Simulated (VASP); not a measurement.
A run of VASP 6.6.1 is set up as follows.

Contents of INCAR:

```
SYSTEM = AlBAs2
  ALGO = Normal
  EDIFF = 1E-6
  ENCUT = 420
  GGA = PE
  GGA_COMPAT = .False.
  ISIF = 2
  ISMEAR = -1
  LASPH = .True.
  LCHARG = .False.
  LREAL = .False.
  LWAVE = .False.
  NBANDS = 46
  NELM = 120
  PREC = Accurate
  SIGMA = 0.02
```

Contents of KPOINTS:

```
k-points
0
Gamma
  2 2 2
  0 0 0
```

File POSCAR:

```
AlBAs2
1.0
    7.3217670868      0.0000000000      0.0000000000
    0.0000000000      7.3217670868      0.0000000000
    0.0000000000      0.0000000000      5.4129837993
B As Al
4 8 4
Direct
   -0.0030369718     -0.0038391005      0.0036650766
   -0.0059369548      0.4880067827     -0.0044047795
    0.4970752220     -0.0123793886      0.0017156896
    0.5014356448      0.4990956359      0.0126429346
   -0.0014915798      0.2508797368      0.2116320762
    0.2502423224     -0.0001149996      0.7890653581
    0.0025034940      0.7526062950      0.2132960383
    0.2515618126      0.4979655808      0.7920781142
    0.5033941884      0.2448469036      0.2090924418
    0.7498072439      0.0042751975      0.7788397594
    0.4998921649      0.7501787389      0.2105075578
    0.7499860259      0.5019112130      0.7891215194
    0.2467402990      0.2500272104      0.5016652738
    0.2480111670      0.7510685515      0.5005967319
    0.7449047389      0.2486814970      0.4992904284
    0.7521401507      0.7553941466      0.5063484580
```

Potentials or basis: VASP PAW PBE potentials, release 64 (B, As, Al).

Launch:

```sh
$ cat potpaw_PBE.64/B/POTCAR potpaw_PBE.64/As/POTCAR potpaw_PBE.64/Al/POTCAR > POTCAR
$ mpirun -np 1 vasp_std > vasp.out
```

Q: Estimate the pressure.

A: 2.6 GPa.

Q: Estimate the band gap on the k mesh.

A: 0.52 eV.

Q: Estimate the largest force.

A: 1.260 eV/Å.

Stress tensor (GPa, compression positive):
```
 2.26 -0.04  0.71
-0.04  3.50 -0.39
 0.71 -0.39  1.91
```

Caveat: the k points lie up to 0.58 Å⁻¹ apart; the atoms stand as in a frame of molecular dynamics; semilocal functionals underestimate gaps, and a narrow one can read as zero; forces of over 1 eV/Å act on the atoms, so gaps and moduli don't describe the material at rest. A k mesh can miss the band edges.

The PBE single point behind this (16 atoms in its input) took 2.3 min (wall time) on one MPI rank of Intel Xeon (Emerald Rapids). The host was shared with other jobs, which can slow a run.
